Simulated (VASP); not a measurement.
Write the native input for VASP 6.6.1 that does the following.

```yaml
Task: single point
Functional: r2SCAN
Potentials_or_basis: VASP PAW PBE potentials, release 64 (Sn_d, Be)
Cutoff: 660 eV
k_mesh: 6 × 6 × 6
Occupations: fermi-dirac, width 0.02 eV
Spin: no spin polarisation
Dipole_correction: no
Further_INCAR_settings: ALGO = Normal; EDIFF = 1e-06; NBANDS = 16
```

Crystal: Be2Sn.

```
Sn Be
1.0
     0.00000    2.90157    2.90157
     2.90157    0.00000    2.90157
     2.90157    2.90157    0.00000
Sn Be
1 2
Direct
  0.00000 0.00000 0.00000
  0.25000 0.25000 0.25000
  0.75000 0.75000 0.75000
```

These files were run (other wordings do the same):

POSCAR

```
Be2Sn
1.0
    0.0000000000      2.9015655603      2.9015655603
    2.9015655603      0.0000000000      2.9015655603
    2.9015655603      2.9015655603      0.0000000000
Sn Be
1 2
Direct
    0.0000000000      0.0000000000      0.0000000000
    0.2500000000      0.2500000000      0.2500000000
    0.7500000000      0.7500000000      0.7500000000
```

INCAR.step1

```
PREC = Accurate ; ENCUT = 660
ISMEAR = -1 ; SIGMA = 0.02
LREAL = F ; LASPH = T
NELM = 120 ; NBANDS = 16
GGA = PE ; ALGO = Normal
EDIFF = 1E-5 ; LWAVE = T
LCHARG = F ; GGA_COMPAT = F
```

INCAR.step2

```
PREC = Accurate ; ENCUT = 660
EDIFF = 1E-6 ; ISMEAR = -1
SIGMA = 0.02 ; LREAL = F
LASPH = T ; NELM = 120
ALGO = Normal ; ISIF = 2
LWAVE = F ; LCHARG = T
METAGGA = R2SCAN ; LMIXTAU = T
LELF = T ; LVHAR = T
NBANDS = 16 ; ISTART = 1
GGA_COMPAT = F
```

KPOINTS

```
regular mesh
0
Gamma
  6 6 6
```

Potentials or basis: VASP PAW PBE potentials, release 64 (Sn_d, Be).

Launch:

```bash
$ cat potpaw_PBE.64/Sn_d/POTCAR potpaw_PBE.64/Be/POTCAR > POTCAR
$ cp INCAR.step1 INCAR
$ mpirun -np 1 vasp_std > vasp.out
$ cp INCAR.step2 INCAR
$ mpirun -np 1 vasp_std > vasp.out
```

Results of the run:

- Pressure: -0.1 GPa
- Band gap on the k mesh: zero (bands 9 and 10 overlap by 1.37 eV)

Caveat: the structure was generated, so it needn't be the stable form of Be2Sn; the PAW data sets were made with another functional, which shifts forces and pressure a little; spin-orbit coupling is left out, which moves the levels of the heavy elements.

Wall time 68 s on 1 thread of Intel Xeon 8481C (shared host), peak memory 0.22 GiB.
